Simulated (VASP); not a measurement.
Set up this calculation in VASP 6.6.1, as the native input.

```
Task                   : relaxation of shape and atoms at fixed volume
Functional             : PBE
Potentials or basis    : VASP PAW PBE potentials, release 64 (Cd)
Cutoff                 : 500 eV
k mesh                 : 24 × 24 × 10
Occupations            : gaussian, width 0.1 eV
Spin                   : no spin polarisation
Dipole correction      : no
Further INCAR settings : ALGO = Normal; EDIFF = 1e-07; IBRION = 2; EDIFFG = -0.01; NSW = 50; ISIF = 4
```

The structure of Cd lies in POSCAR:

```
Cd
1.0
    1.4941251238     -2.5878771375      0.0000000000
    1.4941251238      2.5878771375      0.0000000000
    0.0000000000      0.0000000000      5.7405645354
Cd
2
Direct
    0.3333298178      0.6666701822      0.2500000000
    0.6666701822      0.3333298178      0.7500000000
```

One way to write it, as run:

INCAR

```
PREC     = Accurate       # precision mode
ENCUT    = 500            # plane-wave cutoff, eV
EDIFF    = 1E-7           # SCF threshold, eV
ISMEAR   = 0              # smearing method
SIGMA    = 0.1            # smearing width, eV
LREAL    = F              # projectors in reciprocal space
LASPH    = T              # aspherical terms in the spheres
NELM     = 120            # most SCF steps
ALGO     = Normal         # electronic algorithm
ISIF     = 4              # what is computed and relaxed
LWAVE    = F              # write WAVECAR
LCHARG   = F              # write CHGCAR
GGA      = PE             # functional
IBRION   = 2              # ionic algorithm
NSW      = 50             # ionic steps
EDIFFG   = -0.01          # ionic threshold
GGA_COMPAT= F            
NELMIN   = 4
```

KPOINTS

```
Automatic mesh
0
Gamma
  24 24 10
```

Potentials or basis: VASP PAW PBE potentials, release 64 (Cd).

Launch:

```sh
$ cat potpaw_PBE.64/Cd/POTCAR > POTCAR
$ mpirun -np 1 vasp_std > vasp.out
```

Results of the run:

| Item | Value |
| --- | --- |
| Energy gained by relaxing | 0.7 meV/atom |
| Ionic steps | 3 |
| Pressure after relaxing | 1.6 GPa |
| Band gap on the k mesh | zero (bands 12 and 13 overlap by 4.29 eV) |

Wall time 7.5 min on 1 thread of AMD EPYC 9755 128-Core Processor, with other jobs on the host, peak memory 0.58 GiB.
